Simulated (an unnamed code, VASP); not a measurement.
**Al3Ni2: VASP beside the unnamed code**

```xyz
10
Lattice="6.6424 0.0000 0.0000 0.0000 6.6424 0.0000 0.0000 0.0000 3.0259" Properties=species:S:1:pos:R:3 pbc="T T T"
Al    0.0000    0.0000    0.0000
Al    3.3212    3.3212    0.0000
Al    1.0096    4.3308    1.5130
Al    2.3116    1.0096    1.5130
Al    5.6328    2.3116    1.5130
Al    4.3308    5.6328    1.5130
Ni    2.3626    5.6838    0.0000
Ni    0.9586    2.3626    0.0000
Ni    4.2798    0.9586    0.0000
Ni    5.6838    4.2798    0.0000
```

Alike in both runs: functional PBE; k mesh 4 × 4 × 6; occupations gaussian, width 0.1 eV; no spin polarisation.

The unnamed code relaxed the structure, and its values are those at the end. VASP's run is a single point on that final structure, the one shown.

```csv
,VASP,unnamed code
version,VASP 6.6.1,unnamed code
potentials or method,"VASP PAW PBE potentials, release 64 (Al, Ni), cutoff 520 eV","scalar-relativistic, plane waves, PAW"
valence electrons in the cell,58,90
```

```tsv
	VASP	unnamed code	unnamed code less VASP
gap on the k mesh at the Fermi level (eV)	none	none	-
pressure (GPa)	-0.1	-0.1	+0.07
```

A gap of «none» marks a metal or a gap that the smearing closes. VASP's potentials hold 58 valence electrons a cell and the unnamed code's 90, so a difference there can come from the potentials and not from the codes.

Time and hardware:

- unnamed code: 208 s of wall time on 1 thread (processor not recorded), started by `dft run input.yaml --threads 1 --pin off --max-ram 2560MiB --backend cpu --events-out ev --progress --plain --runs-dir out`.

Each run was timed once on a shared host, so it is rough. The unnamed code's time covers its whole relaxation, of 6 steps. The unnamed code was a development build.
